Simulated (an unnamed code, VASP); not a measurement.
Two plane-wave programs on AlN

File POSCAR:

```
AlN
1.0
   -0.0458542200      2.0335802857      2.0335802857
    2.0335802857     -0.0458542200      2.0335802857
    2.0335802857      2.0335802857     -0.0458542200
Al N
1 1
Direct
    0.0000000000      0.0000000000      0.0000000000
    0.5000000000      0.5000000000      0.5000000000
```

The input INCAR.step1:

```
SYSTEM = AlN
  PREC = Accurate
  ENCUT = 520
  ISMEAR = 0
  SIGMA = 0.01
  LREAL = .False.
  LASPH = .True.
  NELM = 80
  NBANDS = 11
  GGA = PE
  ALGO = Normal
  EDIFF = 1E-4
  LWAVE = .True.
  LCHARG = .False.
```

File INCAR.step2:

```
SYSTEM = AlN
  PREC = Accurate
  ENCUT = 520
  EDIFF = 1E-7
  ISMEAR = 0
  SIGMA = 0.01
  LREAL = .False.
  LASPH = .True.
  NELM = 80
  ALGO = Normal
  ISIF = 2
  LWAVE = .False.
  LCHARG = .False.
  METAGGA = R2SCAN
  LMIXTAU = .True.
  NBANDS = 11
  ISTART = 1
```

File KPOINTS:

```
regular mesh
0
Gamma
  10 10 10
  0 0 0
```

Input for the unnamed code:

```yaml
crystal:
  lattice:
    - [-0.04585422, 2.0335802857, 2.0335802857]
    - [2.0335802857, -0.04585422, 2.0335802857]
    - [2.0335802857, 2.0335802857, -0.04585422]
  atoms:
    - { symbol: Al, position: [0.0, 0.0, 0.0] }
    - { symbol: "N", position: [0.5, 0.5, 0.5] }
kpoints:
  mp_grid: { grid: [10, 10, 10] }
  band_path:
    path:
      - [0.0, 0.0, 0.0]
      - [0.5, 0.0, 0.5]
      - [0.625, 0.25, 0.625]
      - [0.375, 0.375, 0.75]
      - [0.5, 0.5, 0.5]
      - [0.5, 0.25, 0.75]
      - [0.0, 0.5, 0.5]
    npoints: 1
hamiltonian:
  xc: r2scan
scf:
  occupations: { method: fixed }
  n_extra_bands: 4
output:
  forces: true
  stress: true
  eigenvalues: true
```

Change from the starting cell: epitaxial_111 strain +3.0%.

Alike in both runs: task single point; functional r2SCAN; k mesh 10 × 10 × 10; no spin polarisation.

|  | VASP | unnamed code |
| --- | --- | --- |
| version | VASP 6.6.1 | unnamed code |
| potentials or method | VASP PAW PBE potentials, release 64 (Al, N) | plane waves, PAW |
| plane-wave cutoff (eV) | 520 | 500 |
| occupations | gaussian, width 0.01 eV | fixed |
| valence electrons in the cell | 8 | 8 |

VASP gave:

* gap on the k mesh at the Fermi level (eV): 4.57
* pressure (GPa): -14.3
* traceless stress, the component that is largest in VASP (GPa): 6.79

Q: Estimate the unnamed code's values.

A: gap on the k mesh at the Fermi level (eV): 4.56; pressure (GPa): -13.5; traceless stress, the component that is largest in VASP (GPa): 6.78.

VASP's potentials were made for PBE, not for r2SCAN.

Cost of the runs:

|  | unnamed code | VASP |
| --- | --- | --- |
| wall time | 1.3 s | not given |
| run on | 2 threads | 1 core |
| processor | AMD EPYC 7R13 (Zen 3) | AMD EPYC 9R45 (Zen 5) |
| launch command | `dft run input.yaml --threads 2 --pin off --max-ram 29491MiB --backend cpu --events-out ev --progress --plain --runs-dir out` | `mpirun -np 1 vasp_std > vasp.out` |

Each time is that of a single run on a host shared with other jobs, which can slow it. A time includes anything else that the run computed. The unnamed code was a development build. These times show the scale of the cost.
